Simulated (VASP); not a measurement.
# Sn4Ge3 (Im-3m) in VASP: single point with PBE

Aim: the single point of Sn4Ge3 with PBE.

Program: VASP 6.6.1. These are calculated values, not measurements. Logs are shortened: lines on timing, memory, paths and dates and some standing lists are left out, and cuts for length are marked.

**1. The cell of the first run**

It takes space group Im-3m (No. 229, cubic). Conventional cell: a = 7.109 Å, b = 7.109 Å, c = 7.109 Å, α = 90.00°, β = 90.00°, γ = 90.00°. Sn (site symmetry -3m) has 6 Ge at 3.08 Å and 6 Sn at 3.55 Å within 4.1 Å. Ge (site symmetry 4/mmm) has 8 Sn at 3.08 Å and 4 Ge at 3.55 Å within 4.1 Å.

The cell was generated, and may not be a known phase.

**2. Single point, PBE**

The input, INCAR:

```
SYSTEM = Sn4Ge3
  PREC = Accurate
  ENCUT = 500
  EDIFF = 1E-6
  ISMEAR = 0
  SIGMA = 0.2
  LREAL = .False.
  LASPH = .True.
  NELM = 120
  ALGO = Normal
  ISIF = 2
  LWAVE = .False.
  LCHARG = .False.
  GGA = PE
  NBANDS = 58
  GGA_COMPAT = .False.
```

The input, KPOINTS:

```
regular mesh
0
Gamma
  3 3 3
  0 0 0
```

The input, POSCAR:

```
Sn4Ge3
1.0
   -3.5547093814      3.5547093814      3.5547093814
    3.5547093814     -3.5547093814      3.5547093814
    3.5547093814      3.5547093814     -3.5547093814
Sn Ge
4 3
Direct
    0.5000000000      0.5000000000      0.5000000000
    0.0000000000      0.0000000000      0.5000000000
    0.0000000000      0.5000000000      0.0000000000
    0.5000000000      0.0000000000      0.0000000000
    0.0000000000      0.5000000000      0.5000000000
    0.5000000000      0.0000000000      0.5000000000
    0.5000000000      0.5000000000      0.0000000000
```

Potentials or basis: VASP PAW PBE potentials, release 64 (Sn_d, Ge_d).

Command:

```
$ cat potpaw_PBE.64/Sn_d/POTCAR potpaw_PBE.64/Ge_d/POTCAR > POTCAR
$ mpirun -np 1 vasp_std > vasp.out
```

OUTCAR:

```text
SYSTEM = Sn4Ge3
   PREC = Accurate
   ENCUT = 500
   EDIFF = 1E-6
   ISMEAR = 0
   LREAL = .False.
   LASPH = .True.
   NELM = 120
   ISIF = 2
   GGA = PE

 ion  position               nearest neighbor table
   1  0.500  0.500  0.500-   5 3.08   6 3.08   7 3.08   7 3.08   6 3.08   5 3.08   2 3.55   3 3.55
                             4 3.55   4 3.55   3 3.55   2 3.55
   2  0.000  0.000  0.500-   5 3.08   6 3.08   7 3.08   5 3.08   6 3.08   7 3.08   1 3.55   3 3.55
                             3 3.55   4 3.55   1 3.55   4 3.55
   3  0.000  0.500  0.000-   5 3.08   6 3.08   7 3.08   5 3.08   7 3.08   6 3.08   1 3.55   2 3.55
                             2 3.55   1 3.55   4 3.55   4 3.55
   4  0.500  0.000  0.000-   5 3.08   6 3.08   7 3.08   6 3.08   7 3.08   5 3.08   1 3.55   2 3.55
                             1 3.55   2 3.55   3 3.55   3 3.55
   5  0.000  0.500  0.500-   1 3.08   2 3.08   3 3.08   4 3.08   3 3.08   2 3.08   1 3.08   4 3.08

   6  0.500  0.000  0.500-   1 3.08   2 3.08   3 3.08   4 3.08   4 3.08   1 3.08   2 3.08   3 3.08

   7  0.500  0.500  0.000-   1 3.08   2 3.08   3 3.08   4 3.08   1 3.08   4 3.08   3 3.08   2 3.08

  LATTYP: Found a body centered cubic cell.
 ALAT       =     7.1094187628

  Lattice vectors:

 A1 = (  -3.5547093814,   3.5547093814,   3.5547093814)
 A2 = (   3.5547093814,  -3.5547093814,   3.5547093814)
 A3 = (   3.5547093814,   3.5547093814,  -3.5547093814)

Analysis of symmetry for initial positions (statically):
=====================================================================
 Subroutine PRICEL returns:
 Original cell was already a primitive cell.

 Routine SETGRP: Setting up the symmetry group for a
 body centered cubic supercell.

 Subroutine GETGRP returns: Found 48 space group operations
 (whereof 48 operations were pure point group operations)
 out of a pool of 48 trial point group operations.

The static configuration has the point symmetry O_h .

Analysis of symmetry for dynamics (positions and initial velocities):
=====================================================================
 Subroutine PRICEL returns:
 Original cell was already a primitive cell.

 Routine SETGRP: Setting up the symmetry group for a
 body centered cubic supercell.

 Subroutine GETGRP returns: Found 48 space group operations
 (whereof 48 operations were pure point group operations)
 out of a pool of 48 trial point group operations.

The dynamic configuration has the point symmetry O_h .

 Subroutine INISYM returns: Found 48 space group operations
 (whereof 48 operations are pure point group operations),
 and found     1 'primitive' translations

[... 89 lines left out ...]
   ISIF   =      2    stress and relaxation
   ISYM   =      2    0-nonsym 1-usesym 2-fastsym
   POTIM  = 0.5000    time-step for ionic-motion
   TEBEG  =    0.0;   TEEND  =   0.0 temperature during run
   PSTRESS=    0.0 pullay stress
   NELECT =      98.0000    total number of electrons
   NUPDOWN=      -1.0000    fix difference up-down
   EMIN   =  10.00;   EMAX   =-10.00  energy-range for DOS
   EFERMI =   0.00;   METHOD = LEGACY
   ISMEAR =     0;   SIGMA  =   0.20  broadening in eV -4-tet -1-fermi 0-gaus
   EFERMI_NEDOS =   21; number of points for ismear=-14 and -15
   IALGO  =     38    algorithm
   IMIX   =      4    mixing-type and parameters
     AMIX     =   0.40;   BMIX     =  1.00
     AMIX_MAG =   1.60;   BMIX_MAG =  1.00
  volume/ion in A,a.u.               =      25.67       173.21
  Fermi-wavevector in a.u.,A,eV,Ry     =   1.337599  2.527697 24.343168  1.789172
  Thomas-Fermi vector in A             =   2.466136
   LORBIT       =      0    0 simple, 1 ext, 2 COOP (PROOUT), +10 PAW based schemes
   GGA     = PE    functional components
   LHFCALC =     F    Hartree Fock is set to
   AEXX    =    0.0000 exact exchange contribution
   IVDW    =     0    specifies the selected vdW correction
   LEPSILON=     F    determine dielectric tensor
   LRPA    =     F    only Hartree local field effects (RPA)
 non-spin polarized calculation
 Gauss-broadening in eV      SIGMA  =   0.20
  energy-cutoff  :      500.00
  volume of cell :      179.67
 maximum number of plane-waves:      4585
 NGX is ok and might be reduce to    48

 number of electron      97.9999939 magnetization

 Free energy of the ion-electron system (eV)
  ---------------------------------------------------
  ext. energy  EPLUGINS =         0.00000000
  ---------------------------------------------------
  free energy    TOTEN  =       -27.17370466 eV

  energy without entropy =      -27.01856266  energy(sigma->0) =      -27.09613366

 E-fermi :   6.9834     XC(G=0): -10.1840

 val. band max:        6.9826812863   @ k =  -0.3333   0.3333   0.3333
 cond. band min:       7.0532758433   @ k =   0.0000   0.0000   0.0000
 fundamental gap:      0.0705945570
 Fermi energy:         6.9834064062

 k-point     1 :       0.0000    0.0000    0.0000
  band No.  band energies     occupation
      1     -18.0304      2.00000
      2     -18.0304      2.00000
      3     -18.0304      2.00000
      4     -18.0283      2.00000
      5     -18.0283      2.00000
      6     -18.0197      2.00000
[... 233 lines left out ...]
     57      10.7908      0.00000
     58      10.8240      0.00000

------------------------ aborting loop because EDIFF is reached ----------------------------------------

  FORCE on cell =-STRESS in cart. coord.  units (eV):
  Direction    XX          YY          ZZ          XY          YZ          ZX
  --------------------------------------------------------------------------------------
  -------------------------------------------------------------------------------------
  Total       -0.4966814     -0.4966814     -0.4966814      0.0000000      0.0000000      0.0000000
  in kB       -4.4291068     -4.4291068     -4.4291068      0.0000000      0.0000000      0.0000000
  external PRESSURE =      -4.4291068 kB  Pullay stress =       0.0000000 kB

 VOLUME and BASIS-vectors are now :
 -----------------------------------------------------------------------------
  energy-cutoff  :      500.00
  volume of cell :      179.67
      direct lattice vectors                 reciprocal lattice vectors
    -3.554709381  3.554709381  3.554709381     0.000000000  0.140658475  0.140658475
     3.554709381 -3.554709381  3.554709381     0.140658475  0.000000000  0.140658475
     3.554709381  3.554709381 -3.554709381     0.140658475  0.140658475  0.000000000

 POSITION                                       TOTAL-FORCE (eV/Angst)
 -----------------------------------------------------------------------------------
      1.77735      1.77735      1.77735         0.000000     -0.000000      0.000000
      1.77735      1.77735     -1.77735        -0.000000      0.000000     -0.000000
      1.77735     -1.77735      1.77735         0.000000     -0.000000      0.000000
     -1.77735      1.77735      1.77735         0.000000      0.000000     -0.000000
      3.55471      0.00000      0.00000        -0.000000      0.000000      0.000000
      0.00000      3.55471      0.00000        -0.000000      0.000000     -0.000000
      0.00000      0.00000      3.55471        -0.000000     -0.000000     -0.000000
 -----------------------------------------------------------------------------------
    total drift:                                0.000000      0.000000     -0.000000

  FREE ENERGIE OF THE ION-ELECTRON SYSTEM (eV)
  ---------------------------------------------------
  free  energy   TOTEN  =       -27.1737046582 eV

  energy  without entropy=      -27.0185626623  energy(sigma->0) =      -27.09613366
```

OSZICAR:

```text
N       E                     dE             d eps       ncg     rms          rms(c)
DAV:   1     0.112101153976E+04    0.11210E+04   -0.47137E+04   536   0.357E+03
DAV:   2     0.220183184816E+03   -0.90083E+03   -0.87765E+03   464   0.946E+02
DAV:   3    -0.529524759492E+01   -0.22548E+03   -0.22123E+03   492   0.284E+02
DAV:   4    -0.266266193541E+02   -0.21331E+02   -0.20789E+02   536   0.927E+01
DAV:   5    -0.273516570381E+02   -0.72504E+00   -0.71823E+00   526   0.179E+01    0.355E+00
DAV:   6    -0.272026219769E+02    0.14904E+00   -0.46032E-01   584   0.407E+00    0.185E+00
DAV:   7    -0.271740645556E+02    0.28557E-01   -0.16382E-01   520   0.225E+00    0.464E-01
DAV:   8    -0.271737065688E+02    0.35799E-03   -0.28660E-02   576   0.120E+00    0.103E-01
DAV:   9    -0.271734879983E+02    0.21857E-03   -0.44153E-03   592   0.529E-01    0.647E-02
DAV:  10    -0.271736924954E+02   -0.20450E-03   -0.69634E-04   632   0.186E-01    0.195E-02
DAV:  11    -0.271736999327E+02   -0.74373E-05   -0.67921E-05   552   0.693E-02    0.760E-03
DAV:  12    -0.271737029227E+02   -0.29901E-05   -0.14669E-05   520   0.239E-02    0.392E-03
DAV:  13    -0.271737049158E+02   -0.19931E-05   -0.20916E-06   376   0.761E-03    0.120E-03
DAV:  14    -0.271737046582E+02    0.25759E-06   -0.41510E-07   336   0.517E-03
   1 F= -.27173705E+02 E0= -.27096134E+02  d E =-.155142E+00
```

Wall time 57 s (1 thread of Intel Xeon 8481C, shared host); peak memory 0.32 GiB.

What came out:

| Property | Result |
| --- | --- |
| Free energy | -27.1737 eV |
| Pressure | -0.4 GPa |
| Band gap on the k mesh | zero (bands 49 and 50 overlap by 0.24 eV) |

Levels at points of the mesh, in eV from the Fermi level:
| k point | band 46 | band 47 | band 48 | band 49 | band 50 | band 51 | band 52 | band 53 |
| --- | --- | --- | --- | --- | --- | --- | --- | --- |
| (0.00, 0.00, 0.00) | -3.95 | -3.95 | -3.89 | 0.07 | 0.07 | 0.07 | 2.99 | 4.29 |

Caveat: the k points lie up to 0.42 Å⁻¹ apart; semilocal functionals underestimate gaps, and a narrow one can read as zero; spin-orbit coupling is left out, which moves the levels of the heavy elements.

The gap in the log of VASP goes by the Fermi energy; the results here count the filled bands.